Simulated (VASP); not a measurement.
# Te2Mo2Pt (I4/mmm) in VASP: single point with PBE

Aim: the single point of Te2Mo2Pt with PBE.

Everything below comes from runs of VASP 6.6.1. Logs are shortened: lines on timing, memory, paths and dates and some standing lists are left out, and cuts for length are marked.

## (1) The cell of the first run

Symmetry: I4/mmm, No. 139, tetragonal system. Conventional cell: a = 4.641 Å, b = 4.641 Å, c = 10.201 Å, α = 90.00°, β = 90.00°, γ = 90.00°. Within 3.4 Å of Te (site symmetry 4mm) lie 4 Mo at 2.61 Å and 1 Te at 2.73 Å. Mo (site symmetry -4m2) has 4 Te at 2.61 Å and 4 Mo at 3.28 Å and 4 Pt at 3.45 Å within 3.5 Å. Pt (site symmetry 4/mmm) has 8 Mo at 3.45 Å and 10 Te at 3.55 to 3.74 Å and 4 Pt at 4.64 Å within 4.7 Å.

The cell was generated, and may not be a known phase.

## (2) Single point, PBE

INCAR reads:

```
SYSTEM = Te2Mo2Pt
PREC     = Accurate       ! precision mode
ENCUT    = 500            ! plane-wave cutoff, eV
EDIFF    = 1E-6           ! SCF threshold, eV
ISMEAR   = 0              ! smearing method
SIGMA    = 0.2            ! smearing width, eV
LREAL    = .False.        ! projectors in reciprocal space
LASPH    = .True.         ! aspherical terms in the spheres
NELM     = 120            ! most SCF steps
ALGO     = Normal         ! electronic algorithm
ISIF     = 2              ! what is computed and relaxed
LWAVE    = .False.        ! write WAVECAR
LCHARG   = .False.        ! write CHGCAR
GGA      = PE             ! functional
NBANDS   = 33             ! bands
GGA_COMPAT= .False.
```

KPOINTS reads:

```
regular mesh
0
Gamma
  5 5 5
  0 0 0
```

POSCAR reads:

```
Te2Mo2Pt
1.0
   -2.3205679804      2.3205679804      5.1007322337
    2.3205679804     -2.3205679804      5.1007322337
    2.3205679804      2.3205679804     -5.1007322337
Te Mo Pt
2 2 1
Direct
    0.3663857340      0.3663857340      0.0000000000
    0.6336142660      0.6336142660      0.0000000000
    0.7500000000      0.2500000000      0.5000000000
    0.2500000000      0.7500000000      0.5000000000
    0.0000000000      0.0000000000      0.0000000000
```

Potentials or basis: VASP PAW PBE potentials, release 64 (Te, Mo_sv, Pt).

Launch:

```
$ cat potpaw_PBE.64/Te/POTCAR potpaw_PBE.64/Mo_sv/POTCAR potpaw_PBE.64/Pt/POTCAR > POTCAR
$ mpirun -np 1 vasp_std > vasp.out
```

OUTCAR:

```text
SYSTEM = Te2Mo2Pt
   PREC = Accurate
   ENCUT = 500
   EDIFF = 1E-6
   ISMEAR = 0
   LREAL = .False.
   LASPH = .True.
   NELM = 120
   ISIF = 2
   GGA = PE

 ion  position               nearest neighbor table
   1  0.366  0.366  0.000-   3 2.61   4 2.61   4 2.61   3 2.61   2 2.73   5 3.55   5 3.55   5 3.55
                             5 3.55
   2  0.634  0.634  0.000-   4 2.61   3 2.61   3 2.61   4 2.61   1 2.73   5 3.55   5 3.55   5 3.55
                             5 3.55
   3  0.750  0.250  0.500-   1 2.61   2 2.61   1 2.61   2 2.61   4 3.28   4 3.28   4 3.28   4 3.28
                             5 3.45   5 3.45   5 3.45   5 3.45
   4  0.250  0.750  0.500-   1 2.61   2 2.61   1 2.61   2 2.61   3 3.28   3 3.28   3 3.28   3 3.28
                             5 3.45   5 3.45   5 3.45   5 3.45
   5  0.000  0.000  0.000-   3 3.45   4 3.45   3 3.45   4 3.45   3 3.45   4 3.45   3 3.45   4 3.45
                             2 3.55   2 3.55   1 3.55   1 3.55   2 3.55   1 3.55   2 3.55   1 3.55

  LATTYP: Found a body centered tetragonal cell.
 ALAT       =     4.6411359608
 C/A-ratio  =     2.1980533545

  Lattice vectors:

 A1 = (  -2.3205679804,   2.3205679804,   5.1007322337)
 A2 = (   2.3205679804,  -2.3205679804,   5.1007322337)
 A3 = (   2.3205679804,   2.3205679804,  -5.1007322337)

Analysis of symmetry for initial positions (statically):
=====================================================================
 Subroutine PRICEL returns:
 Original cell was already a primitive cell.

 Routine SETGRP: Setting up the symmetry group for a
 body centered tetragonal supercell.

 Subroutine GETGRP returns: Found 16 space group operations
 (whereof 16 operations were pure point group operations)
 out of a pool of 16 trial point group operations.

The static configuration has the point symmetry D_4h.

Analysis of symmetry for dynamics (positions and initial velocities):
=====================================================================
 Subroutine PRICEL returns:
 Original cell was already a primitive cell.

 Routine SETGRP: Setting up the symmetry group for a
 body centered tetragonal supercell.

 Subroutine GETGRP returns: Found 16 space group operations
 (whereof 16 operations were pure point group operations)
 out of a pool of 16 trial point group operations.

The dynamic configuration has the point symmetry D_4h.

 Subroutine INISYM returns: Found 16 space group operations
 (whereof 16 operations are pure point group operations),
 and found     1 'primitive' translations

[... 93 lines left out ...]
   EDIFF  = 0.1E-05   stopping-criterion for ELM
   LREAL  =      F    real-space projection
   EDIFFG = 0.1E-04   stopping-criterion for IOM
   NSW    =      0    number of steps for IOM
   IBRION =     -1    ionic relax: 0-MD 1-quasi-New 2-CG
   NFREE  =      0    steps in history (QN), initial steepest desc. (CG)
   ISIF   =      2    stress and relaxation
   ISYM   =      2    0-nonsym 1-usesym 2-fastsym
   POTIM  = 0.5000    time-step for ionic-motion
   TEBEG  =    0.0;   TEEND  =   0.0 temperature during run
   PSTRESS=    0.0 pullay stress
   NELECT =      50.0000    total number of electrons
   NUPDOWN=      -1.0000    fix difference up-down
   EMIN   =  10.00;   EMAX   =-10.00  energy-range for DOS
   EFERMI =   0.00;   METHOD = LEGACY
   ISMEAR =     0;   SIGMA  =   0.20  broadening in eV -4-tet -1-fermi 0-gaus
   EFERMI_NEDOS =   21; number of points for ismear=-14 and -15
   IALGO  =     38    algorithm
   IMIX   =      4    mixing-type and parameters
     AMIX     =   0.40;   BMIX     =  1.00
     AMIX_MAG =   1.60;   BMIX_MAG =  1.00
  volume/ion in A,a.u.               =      21.97       148.29
  Fermi-wavevector in a.u.,A,eV,Ry     =   1.259228  2.379596 21.574157  1.585656
  Thomas-Fermi vector in A             =   2.392798
   LORBIT       =      0    0 simple, 1 ext, 2 COOP (PROOUT), +10 PAW based schemes
   GGA     = PE    functional components
   LHFCALC =     F    Hartree Fock is set to
   AEXX    =    0.0000 exact exchange contribution
   IVDW    =     0    specifies the selected vdW correction
   LEPSILON=     F    determine dielectric tensor
   LRPA    =     F    only Hartree local field effects (RPA)
 non-spin polarized calculation
 Gauss-broadening in eV      SIGMA  =   0.20
  energy-cutoff  :      500.00
  volume of cell :      109.87
 maximum number of plane-waves:      2823
 NGX is ok and might be reduce to    48

 number of electron      50.0000000 magnetization

 Free energy of the ion-electron system (eV)
  ---------------------------------------------------
  ext. energy  EPLUGINS =         0.00000000
  ---------------------------------------------------
  free energy    TOTEN  =       -30.51630288 eV

  energy without entropy =      -30.40319674  energy(sigma->0) =      -30.45974981

 E-fermi :   8.9391     XC(G=0): -11.1822

 val. band max:        8.9335998994   @ k =   0.2000   0.2000   0.2000
 cond. band min:       8.9439031952   @ k =   0.4000   0.2000   0.0000
 fundamental gap:      0.0103032959
 Fermi energy:         8.9390622998

 k-point     1 :       0.0000    0.0000    0.0000
  band No.  band energies     occupation
      1     -51.9405      2.00000
      2     -51.9138      2.00000
      3     -26.1913      2.00000
      4     -26.1913      2.00000
      5     -26.0548      2.00000
      6     -26.0277      2.00000
[... 637 lines left out ...]
     32      12.4249      0.00000
     33      13.5031      0.00000

------------------------ aborting loop because EDIFF is reached ----------------------------------------

  FORCE on cell =-STRESS in cart. coord.  units (eV):
  Direction    XX          YY          ZZ          XY          YZ          ZX
  --------------------------------------------------------------------------------------
  -------------------------------------------------------------------------------------
  Total       -0.0463081     -0.0463081      0.0329550      0.0000000     -0.0000000      0.0000000
  in kB       -0.6752843     -0.6752843      0.4805637      0.0000000     -0.0000000      0.0000000
  external PRESSURE =      -0.2900016 kB  Pullay stress =       0.0000000 kB

 VOLUME and BASIS-vectors are now :
 -----------------------------------------------------------------------------
  energy-cutoff  :      500.00
  volume of cell :      109.87
      direct lattice vectors                 reciprocal lattice vectors
    -2.320567980  2.320567980  5.100732234     0.000000000  0.215464492  0.098025142
     2.320567980 -2.320567980  5.100732234     0.215464492  0.000000000  0.098025142
     2.320567980  2.320567980 -5.100732234     0.215464492  0.215464492  0.000000000

 POSITION                                       TOTAL-FORCE (eV/Angst)
 -----------------------------------------------------------------------------------
      0.00000      0.00000      3.73767         0.000000      0.000000     -0.020186
      0.00000      0.00000      6.46379         0.000000      0.000000      0.020186
      0.00000      2.32057      2.55037        -0.000000     -0.000000     -0.000000
      2.32057      0.00000      2.55037        -0.000000     -0.000000      0.000000
      0.00000      0.00000      0.00000        -0.000000     -0.000000      0.000000
 -----------------------------------------------------------------------------------
    total drift:                                0.000000     -0.000000      0.000000

  FREE ENERGIE OF THE ION-ELECTRON SYSTEM (eV)
  ---------------------------------------------------
  free  energy   TOTEN  =       -30.5163028801 eV

  energy  without entropy=      -30.4031967408  energy(sigma->0) =      -30.45974981
```

OSZICAR:

```text
N       E                     dE             d eps       ncg     rms          rms(c)
DAV:   1     0.407633542305E+03    0.40763E+03   -0.26867E+04  1332   0.137E+03
DAV:   2    -0.143120174141E+02   -0.42195E+03   -0.40721E+03  1361   0.362E+02
DAV:   3    -0.310993704822E+02   -0.16787E+02   -0.16215E+02  1505   0.645E+01
DAV:   4    -0.314214061719E+02   -0.32204E+00   -0.32064E+00  1360   0.883E+00
DAV:   5    -0.314278693396E+02   -0.64632E-02   -0.64581E-02  1455   0.125E+00    0.194E+01
DAV:   6    -0.307570545209E+02    0.67081E+00   -0.36525E+00  1279   0.107E+01    0.729E+00
DAV:   7    -0.309249300794E+02   -0.16788E+00   -0.24831E+00  1272   0.949E+00    0.659E+00
DAV:   8    -0.305201490785E+02    0.40478E+00   -0.81709E-01  1294   0.608E+00    0.278E+00
DAV:   9    -0.305178655461E+02    0.22835E-02   -0.11284E-01  1393   0.170E+00    0.620E-01
DAV:  10    -0.305163355912E+02    0.15300E-02   -0.10326E-02  1288   0.674E-01    0.375E-01
DAV:  11    -0.305162930876E+02    0.42504E-04   -0.10868E-03  1457   0.213E-01    0.126E-01
DAV:  12    -0.305163147853E+02   -0.21698E-04   -0.16943E-04  1343   0.813E-02    0.675E-02
DAV:  13    -0.305163035926E+02    0.11193E-04   -0.73638E-05  1304   0.561E-02    0.114E-02
DAV:  14    -0.305163028801E+02    0.71244E-06   -0.60087E-06  1098   0.155E-02
   1 F= -.30516303E+02 E0= -.30459750E+02  d E =-.113106E+00
```

Run time: 2.5 min. Hardware: 1 thread of Intel Xeon 8481C, shared host; peak memory 0.35 GiB.

What came out:

- Free energy: -30.5163 eV
- Pressure: 0.0 GPa
- Largest force: 0.020 eV/Å
- Band gap on the k mesh: zero (bands 25 and 26 overlap by 0.60 eV)

Forces on the atoms (eV/Å):
```
Te   0.000  0.000 -0.020
Te   0.000  0.000  0.020
Mo   0.000  0.000  0.000
Mo   0.000  0.000  0.000
Pt   0.000  0.000  0.000
```

Stress tensor (GPa, compression positive):
```
-0.07  0.00  0.00
 0.00 -0.07  0.00
 0.00  0.00  0.05
```

Caveat: spin-orbit coupling is left out, which moves the levels of the heavy elements.
